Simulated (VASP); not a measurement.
# Mn (Fd-3m) in VASP: a series of runs, part 2 of 2

VASP 6.6.1. Earlier steps stand in the parts before.

### Step 4. Single point, PBE

This run uses another cell than the first one, of 14.57 Å³/atom.

Input file INCAR:

```
PREC = Accurate
ENCUT = 520
EDIFF = 1E-6
ISMEAR = -1
SIGMA = 0.06122561905347299
LREAL = False
LASPH = True
NELM = 60
ALGO = Normal
ISIF = 2
LWAVE = False
LCHARG = False
GGA = PE
NBANDS = 20
```

Input file KPOINTS:

```
regular mesh
0
Gamma
  19 19 19
```

Input file POSCAR:

```
Mn
1.0
    0.0000000000      2.4425476391      2.4425476391
    2.4425476391      0.0000000000      2.4425476391
    2.4425476391      2.4425476391      0.0000000000
Mn
2
Direct
    0.0000000000      0.0000000000      0.0000000000
    0.2500000000      0.2500000000      0.2500000000
```

Potentials or basis: VASP PAW PBE potentials, release 64 (Mn_pv).

The run is started by

```sh
cat potpaw_PBE.64/Mn_pv/POTCAR > POTCAR
mpirun -np 1 vasp_std > vasp.out
```

OUTCAR:

```text
PREC = Accurate
   ENCUT = 520
   EDIFF = 1E-6
   ISMEAR = -1
   LREAL = False
   LASPH = True
   NELM = 60
   ISIF = 2
   GGA = PE

 ion  position               nearest neighbor table
   1  0.000  0.000  0.000-   2 2.12   2 2.12   2 2.12   2 2.12
   2  0.250  0.250  0.250-   1 2.12   1 2.12   1 2.12   1 2.12

  LATTYP: Found a face centered cubic cell.
 ALAT       =     4.8850952782

  Lattice vectors:

 A1 = (   0.0000000000,   2.4425476391,   2.4425476391)
 A2 = (   2.4425476391,   0.0000000000,   2.4425476391)
 A3 = (   2.4425476391,   2.4425476391,   0.0000000000)

Analysis of symmetry for initial positions (statically):
=====================================================================
 Subroutine PRICEL returns:
 Original cell was already a primitive cell.

 Routine SETGRP: Setting up the symmetry group for a
 face centered cubic supercell.

 Subroutine GETGRP returns: Found 48 space group operations
 (whereof 24 operations were pure point group operations)
 out of a pool of 48 trial point group operations.

The static configuration has the point symmetry T_d .
[... 153 lines left out ...]
 number of electron      26.0000003 magnetization

 Free energy of the ion-electron system (eV)
  ---------------------------------------------------
  ext. energy  EPLUGINS =         0.00000000
  ---------------------------------------------------
  free energy    TOTEN  =       -15.16194360 eV

  energy without entropy =      -15.14162417  energy(sigma->0) =      -15.15178388

 E-fermi :   6.4828     XC(G=0): -11.9077

 val. band max:        6.4741896444   @ k =  -0.2632   0.2632   0.0000
 cond. band min:       6.5017230938   @ k =  -0.4211   0.4737   0.0526
 fundamental gap:      0.0275334493
 Fermi energy:         6.4827654623

 k-point     1 :       0.0000    0.0000    0.0000
  band No.  band energies     occupation
      1     -41.4502      2.00000
      2     -41.4502      2.00000
      3     -41.4502      2.00000
      4     -40.6543      2.00000
      5     -40.6543      2.00000
      6     -40.6543      2.00000
[... 541 lines left out ...]
     19      17.8027      0.00000
     20      19.6282      0.00000

 [... further k-points ...]
[... 5 lines left out ...]
  --------------------------------------------------------------------------------------
  -------------------------------------------------------------------------------------
  Total        1.2924491      1.2924491      1.2924491     -0.0000000     -0.0000000      0.0000000
  in kB       71.0501328     71.0501328     71.0501328     -0.0000000     -0.0000000      0.0000000
  external PRESSURE =      71.0501328 kB  Pullay stress =       0.0000000 kB

 VOLUME and BASIS-vectors are now :
 -----------------------------------------------------------------------------
  energy-cutoff  :      520.00
  volume of cell :       29.14
      direct lattice vectors                 reciprocal lattice vectors
     0.000000000  2.442547639  2.442547639    -0.204704298  0.204704298  0.204704298
     2.442547639  0.000000000  2.442547639     0.204704298 -0.204704298  0.204704298
     2.442547639  2.442547639  0.000000000     0.204704298  0.204704298 -0.204704298

 POSITION                                       TOTAL-FORCE (eV/Angst)
 -----------------------------------------------------------------------------------
      0.00000      0.00000      0.00000         0.000000      0.000000      0.000000
      1.22127      1.22127      1.22127        -0.000000     -0.000000     -0.000000
 -----------------------------------------------------------------------------------
    total drift:                                0.000000      0.000000      0.000000

  FREE ENERGIE OF THE ION-ELECTRON SYSTEM (eV)
  ---------------------------------------------------
  free  energy   TOTEN  =       -15.1619436030 eV

  energy  without entropy=      -15.1416241667  energy(sigma->0) =      -15.15178388
```

OSZICAR:

```text
N       E                     dE             d eps       ncg     rms          rms(c)
DAV:   1     0.268032065307E+03    0.26803E+03   -0.15886E+04  8832   0.170E+03
DAV:   2    -0.585272696073E+01   -0.27388E+03   -0.26533E+03  8916   0.454E+02
DAV:   3    -0.164001884943E+02   -0.10547E+02   -0.10448E+02  9328   0.108E+02
DAV:   4    -0.165372344861E+02   -0.13705E+00   -0.13702E+00  9220   0.120E+01
DAV:   5    -0.165405854061E+02   -0.33509E-02   -0.33509E-02  9276   0.190E+00    0.125E+01
DAV:   6    -0.152688538212E+02    0.12717E+01   -0.88484E+00  9292   0.343E+01    0.244E+00
DAV:   7    -0.151707265438E+02    0.98127E-01   -0.56429E-01  9136   0.894E+00    0.159E+00
DAV:   8    -0.151619091776E+02    0.88174E-02   -0.15113E-02  9360   0.168E+00    0.120E-01
DAV:   9    -0.151619560525E+02   -0.46875E-04   -0.15621E-03  9152   0.486E-01    0.412E-02
DAV:  10    -0.151619402033E+02    0.15849E-04   -0.25745E-05  9172   0.572E-02    0.975E-03
DAV:  11    -0.151619431013E+02   -0.28981E-05   -0.24477E-06  8004   0.188E-02    0.136E-03
DAV:  12    -0.151619436030E+02   -0.50170E-06   -0.13761E-07  4612   0.493E-03
   1 F= -.15161944E+02 E0= -.15151784E+02  d E =-.203194E-01
```

stdout:

```text
POSCAR found type information on POSCAR Mn
 POSCAR found :  1 types and       2 ions
 scaLAPACK will be used
 LDA part: xc-table for (Slater+PW92), standard interpolation
 POSCAR, INCAR and KPOINTS ok, starting setup
 FFT: planning ... GRIDC
 FFT: planning ... GRID_SOFT
 FFT: planning ... GRID
 WAVECAR not read
 entering main loop
```

Run time: 47 s. Hardware: 1 thread of Intel Xeon 6975P-C (Granite Rapids), shared host; peak memory 0.23 GiB.

Results:

| Property | Result |
| --- | --- |
| Free energy | -15.1619 eV |
| Pressure | 7.1 GPa |
| Band gap on the k mesh | zero (bands 13 and 14 overlap by 0.65 eV) |

Levels at points of the mesh, in eV from the Fermi level:
| k point | band 11 | band 12 | band 13 | band 14 | band 15 | band 16 |
| --- | --- | --- | --- | --- | --- | --- |
| (0.00, 0.00, 0.00) | -1.77 | -1.77 | 0.45 | 0.45 | 0.45 | 2.38 |

Caveat: the cell stands under pressure; the run has no spin polarisation. Spin polarisation is off, so any magnetic state and its effect on volume and gap are missing.

### Step 5. Single point, PBE

This run uses another cell than the first one, of 14.88 Å³/atom.

Input file INCAR:

```
SYSTEM = Mn
PREC     = Accurate       ! precision mode
ENCUT    = 520            ! plane-wave cutoff, eV
EDIFF    = 1E-6           ! SCF threshold, eV
ISMEAR   = -1             ! smearing method
SIGMA    = 0.06122561905347299 ! smearing width, eV
LREAL    = .False.        ! projectors in reciprocal space
LASPH    = .True.         ! aspherical terms in the spheres
NELM     = 80             ! most SCF steps
ALGO     = Normal         ! electronic algorithm
ISIF     = 2              ! what is computed and relaxed
LWAVE    = .False.        ! write WAVECAR
LCHARG   = .False.        ! write CHGCAR
GGA      = PE             ! functional
NBANDS   = 20             ! bands
```

Input file KPOINTS:

```
Automatic mesh
0
Gamma
  19 19 19
  0 0 0
```

Input file POSCAR:

```
Mn
1.0
    0.0000000000      2.4593933276      2.4593933276
    2.4593933276      0.0000000000      2.4593933276
    2.4593933276      2.4593933276      0.0000000000
Mn
2
Direct
    0.0000000000      0.0000000000      0.0000000000
    0.2500000000      0.2500000000      0.2500000000
```

Potentials or basis: VASP PAW PBE potentials, release 64 (Mn_pv).

The run is started by

```sh
cat potpaw_PBE.64/Mn_pv/POTCAR > POTCAR
mpirun -np 1 vasp_std > vasp.out
```

OUTCAR:

```text
SYSTEM = Mn
   PREC = Accurate
   ENCUT = 520
   EDIFF = 1E-6
   ISMEAR = -1
   LREAL = .False.
   LASPH = .True.
   NELM = 80
   ISIF = 2
   GGA = PE

 ion  position               nearest neighbor table
   1  0.000  0.000  0.000-   2 2.13   2 2.13   2 2.13   2 2.13
   2  0.250  0.250  0.250-   1 2.13   1 2.13   1 2.13   1 2.13

  LATTYP: Found a face centered cubic cell.
 ALAT       =     4.9187866552

  Lattice vectors:

 A1 = (   0.0000000000,   2.4593933276,   2.4593933276)
 A2 = (   2.4593933276,   0.0000000000,   2.4593933276)
 A3 = (   2.4593933276,   2.4593933276,   0.0000000000)

Analysis of symmetry for initial positions (statically):
=====================================================================
 Subroutine PRICEL returns:
 Original cell was already a primitive cell.

 Routine SETGRP: Setting up the symmetry group for a
 face centered cubic supercell.

 Subroutine GETGRP returns: Found 48 space group operations
 (whereof 24 operations were pure point group operations)
 out of a pool of 48 trial point group operations.

[... 152 lines left out ...]
   NGX = 13   NGY = 13   NGZ = 13

 number of electron      25.9999979 magnetization

 Free energy of the ion-electron system (eV)
  ---------------------------------------------------
  ext. energy  EPLUGINS =         0.00000000
  ---------------------------------------------------
  free energy    TOTEN  =       -15.18231380 eV

  energy without entropy =      -15.16188272  energy(sigma->0) =      -15.17209826

 E-fermi :   6.2588     XC(G=0): -11.7986

 val. band max:        6.2564656380   @ k =  -0.2632   0.2632   0.0000
 cond. band min:       6.2832769563   @ k =  -0.3684   0.4737   0.1579
 fundamental gap:      0.0268113183
 Fermi energy:         6.2588397635

 k-point     1 :       0.0000    0.0000    0.0000
  band No.  band energies     occupation
      1     -41.6507      2.00000
      2     -41.6507      2.00000
      3     -41.6507      2.00000
      4     -40.8969      2.00000
      5     -40.8969      2.00000
      6     -40.8969      2.00000
[... 541 lines left out ...]
     19      17.3869      0.00000
     20      19.1638      0.00000

 [... further k-points ...]
[... 5 lines left out ...]
  --------------------------------------------------------------------------------------
  -------------------------------------------------------------------------------------
  Total        0.6723190      0.6723190      0.6723190     -0.0000000      0.0000000      0.0000000
  in kB       36.2052870     36.2052870     36.2052870     -0.0000000      0.0000000      0.0000000
  external PRESSURE =      36.2052870 kB  Pullay stress =       0.0000000 kB

 VOLUME and BASIS-vectors are now :
 -----------------------------------------------------------------------------
  energy-cutoff  :      520.00
  volume of cell :       29.75
      direct lattice vectors                 reciprocal lattice vectors
     0.000000000  2.459393328  2.459393328    -0.203302170  0.203302170  0.203302170
     2.459393328  0.000000000  2.459393328     0.203302170 -0.203302170  0.203302170
     2.459393328  2.459393328  0.000000000     0.203302170  0.203302170 -0.203302170

 POSITION                                       TOTAL-FORCE (eV/Angst)
 -----------------------------------------------------------------------------------
      0.00000      0.00000      0.00000         0.000000      0.000000      0.000000
      1.22970      1.22970      1.22970        -0.000000     -0.000000     -0.000000
 -----------------------------------------------------------------------------------
    total drift:                                0.000000      0.000000      0.000000

  FREE ENERGIE OF THE ION-ELECTRON SYSTEM (eV)
  ---------------------------------------------------
  free  energy   TOTEN  =       -15.1823138031 eV

  energy  without entropy=      -15.1618827216  energy(sigma->0) =      -15.17209826
```

OSZICAR:

```text
N       E                     dE             d eps       ncg     rms          rms(c)
DAV:   1     0.269947135795E+03    0.26995E+03   -0.15857E+04  8816   0.169E+03
DAV:   2    -0.592717703905E+01   -0.27587E+03   -0.26759E+03  8900   0.455E+02
DAV:   3    -0.164708788704E+02   -0.10544E+02   -0.10446E+02  9288   0.108E+02
DAV:   4    -0.166088398401E+02   -0.13796E+00   -0.13795E+00  9248   0.120E+01
DAV:   5    -0.166122871623E+02   -0.34473E-02   -0.34473E-02  9324   0.192E+00    0.124E+01
DAV:   6    -0.153026164610E+02    0.13097E+01   -0.94478E+00  9280   0.352E+01    0.259E+00
DAV:   7    -0.151910769385E+02    0.11154E+00   -0.64085E-01  9112   0.945E+00    0.157E+00
DAV:   8    -0.151822850051E+02    0.87919E-02   -0.15975E-02  9332   0.171E+00    0.127E-01
DAV:   9    -0.151823259883E+02   -0.40983E-04   -0.16905E-03  9168   0.496E-01    0.411E-02
DAV:  10    -0.151823102109E+02    0.15777E-04   -0.28135E-05  9172   0.600E-02    0.100E-02
DAV:  11    -0.151823132177E+02   -0.30067E-05   -0.24288E-06  7904   0.187E-02    0.150E-03
DAV:  12    -0.151823138031E+02   -0.58541E-06   -0.14949E-07  4680   0.513E-03
   1 F= -.15182314E+02 E0= -.15172098E+02  d E =-.204311E-01
```

It took 48 s on 1 thread of Intel Xeon 6975P-C (Granite Rapids), shared host; peak memory 0.23 GiB.

What came out:

- Free energy: -15.1823 eV
- Pressure: 3.6 GPa
- Band gap on the k mesh: zero (bands 13 and 14 overlap by 0.64 eV)

Levels at points of the mesh, in eV from the Fermi level:
| k point | band 11 | band 12 | band 13 | band 14 | band 15 | band 16 |
| --- | --- | --- | --- | --- | --- | --- |
| (0.00, 0.00, 0.00) | -1.73 | -1.73 | 0.44 | 0.44 | 0.44 | 2.32 |

Caveat: the cell stands under pressure; the run has no spin polarisation. Spin polarisation is off, so any magnetic state and its effect on volume and gap are missing.

### Step 6. The runs side by side

| cell | gap on the mesh (eV) | pressure (GPa) |
| --- | --- | --- |
| a = 3.430 Å, angles 60.0°, 2 atoms | none | 11.0 |
| a = 3.454 Å, angles 60.0°, 2 atoms | none | 7.1 |
| a = 3.478 Å, angles 60.0°, 2 atoms | none | 3.6 |

Alike in all rows: task single point; level PBE; potentials or basis VASP PAW PBE potentials, release 64 (Mn_pv); no spin polarisation; k mesh 19 × 19 × 19; cutoff (eV) 520; smearing fermi-dirac 0.0612256 eV.

Caveats: the cell stands under pressure; the run has no spin polarisation.

Absolute energies hang on the potentials; compare differences alone.
